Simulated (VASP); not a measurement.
Input of a VASP 6.6.1 run:

INCAR

```
PREC = Accurate ; ENCUT = 500
EDIFF = 1E-6 ; ISMEAR = -1
SIGMA = 0.05 ; LREAL = F
LASPH = T ; NELM = 120
ALGO = Normal ; ISIF = 2
LWAVE = F ; LCHARG = T
GGA = PE ; LELF = T
LVHAR = T ; NBANDS = 20
GGA_COMPAT = F
```

Contents of KPOINTS:

```
Automatic mesh
0
Gamma
  7 7 7
```

POSCAR

```
GaGe
1.0
    0.0000000000      2.8978440000      2.7819302400
    2.8978440000      0.0000000000      2.7819302400
    2.8978440000      2.8978440000      0.0000000000
Ge Ga
1 1
Direct
    0.0000000000      0.0000000000      0.0000000000
    0.2500000000      0.2500000000      0.2500000000
```

Potentials or basis: VASP PAW PBE potentials, release 64 (Ge_d, Ga_d).

Command:

```console
$ cat potpaw_PBE.64/Ge_d/POTCAR potpaw_PBE.64/Ga_d/POTCAR > POTCAR
$ mpirun -np 1 vasp_std > vasp.out
```

**Question.** Estimate the band gap on the k mesh.

**Answer.** Zero (an odd number of electrons rules out a gap without spin polarisation).

**Question.** Estimate the pressure.

**Answer.** 2.4 GPa.

Stress tensor (GPa, compression positive):
```
2.69 0.00 0.00
0.00 2.69 0.00
0.00 0.00 1.91
```

Caveat: an odd number of electrons without spin polarisation forces a metal; a magnetic or distorted state may lie lower.

Timing: the PBE single point behind this (2 atoms in its input) needed 20 s of wall time on one MPI rank of Intel Xeon 8481C. The host was shared with other jobs.
